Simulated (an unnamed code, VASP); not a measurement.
# Two plane-wave programs on Sr3Si2

```xyz
10
Lattice="3.7409 2.1598 7.9982 -3.7409 2.1598 7.9982 0.0000 -4.3197 7.9982" Properties=species:S:1:pos:R:3 pbc="T T T"
Sr   -1.4412    2.1598   13.9969
Sr   -1.1499   -2.3281   13.9969
Sr    2.5911    0.1682   13.9969
Sr    1.4412   -2.1598    9.9978
Sr    1.1499    2.3281    9.9978
Sr   -2.5911   -0.1682    9.9978
Si    0.0000    0.0000    8.2310
Si    0.0000    0.0000    3.7664
Si    0.0000    0.0000   15.7637
Si    0.0000    0.0000   20.2283
```

Alike in both runs: functional PBE; k mesh 6 × 6 × 6; occupations gaussian, width 0.1 eV; no spin polarisation.

The unnamed code relaxed the structure, and its values are those at the end. VASP's run is a single point on that final structure, the one shown.

|  | VASP | unnamed code |
| --- | --- | --- |
| version | VASP 6.6.1 | unnamed code |
| potentials or method | VASP PAW PBE potentials, release 64 (Sr_sv, Si) | scalar-relativistic, plane waves, PAW |
| plane-wave cutoff (eV) | 520 | 420 |
| valence electrons in the cell | 76 | 76 |

```csv
,VASP,unnamed code,unnamed code less VASP
gap on the k mesh at the Fermi level (eV),none,none,-
pressure (GPa),0.1,0.0,-0.05
```

A gap of «none» marks a metal or a gap that the smearing closes.

How long it took:

|  | unnamed code | VASP |
| --- | --- | --- |
| wall time | 252 s | not given |
| run on | 1 thread | 1 core |
| processor | Arm Neoverse V1 | Intel Xeon Platinum 8259CL (Skylake/Cascade Lake) |
| launch command | `dft run input.yaml --threads 1 --pin off --max-ram 2560MiB --backend cpu --events-out ev --progress --plain --runs-dir out` | `mpirun -np 1 vasp_std > vasp.out` |

Each time is that of a single run on a shared host, so it is rough. The unnamed code's time covers its whole relaxation, of 5 steps. The unnamed code was a development build. These times show the scale of the cost.
